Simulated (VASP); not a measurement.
Crystal: LiCl.

```xyz
8
Lattice="5.9934 0.0000 0.0000 0.0000 5.9934 0.0000 0.0000 0.0000 3.5398" Properties=species:S:1:pos:R:3 pbc="T T T"
Li    4.0897    4.0897    0.0000
Li    4.9004    1.0930    1.7699
Li    1.9037    1.9037    0.0000
Li    1.0930    4.9004    1.7699
Cl    4.9004    4.9004    1.7699
Cl    4.0897    1.9037    0.0000
Cl    1.0930    1.0930    1.7699
Cl    1.9037    4.0897    0.0000
```

The cell was generated, and may not be a known phase.

* Program: VASP 6.6.1
* Task: relaxation of cell and atoms
* Functional: PBE
* Potentials or basis: VASP PAW PBE potentials, release 64 (Li_sv, Cl)
* Cutoff: 600 eV
* k mesh: 4 × 4 × 6
* Occupations: gaussian, width 0.1 eV
* Spin: no spin polarisation

At the start: pressure 14.8 GPa; volume 15.89 Å³/atom.

Where does the relaxation end?

Over 11 steps the energy falls by 217.1 meV/atom and the volume is 21.70 Å³/atom (+36.5 %); space group P4_2/mnm (No. 136, to 0.1 Å) before and after.

The path:
```csv
step,energy change (eV),largest force (eV/Å),pressure (GPa),volume (Å³)
1,0.0000,0.3019,14.84,127.15
2,-1.5280,0.1633,3.38,156.20
3,-1.6929,0.1133,0.85,168.70
4,-1.7084,0.0978,0.07,173.70
5,-1.7086,0.0970,-0.08,174.74
6,-1.7130,0.0993,-0.07,174.70
7,-1.7223,0.1054,-0.07,174.60
8,-1.7248,0.1157,-0.03,174.36
9,-1.7264,0.1120,-0.05,174.45
10,-1.7309,0.0849,-0.04,174.24
11,-1.7370,0.0045,0.02,173.62
```

Final structure:
```xyz
8
Lattice="6.6385 0.0000 0.0000 0.0000 6.6385 0.0000 0.0000 0.0000 3.9397" Properties=species:S:1:pos:R:3 pbc="T T T"
Li    4.4548    4.4548    0.0000
Li    5.5030    1.1355    1.9698
Li    2.1837    2.1837    0.0000
Li    1.1355    5.5030    1.9698
Cl    5.3761    5.3761    1.9698
Cl    4.5816    2.0569    0.0000
Cl    1.2624    1.2624    1.9698
Cl    2.0569    4.5816    0.0000
```

Caveat: the cutoff is under 1.25 times the usual one of these potentials, so pressure, stress and relaxed cells hold a basis-set (Pulay) error; the volume moved by over 15 % at a fixed basis, so the end points are rough.

The PBE cell relaxation behind this (8 atoms in its input) took 4.3 min of wall time on one MPI rank of Intel Xeon 6975P-C (Granite Rapids). Command: `mpirun -np 1 vasp_std > vasp.out`. The host was shared with other jobs.
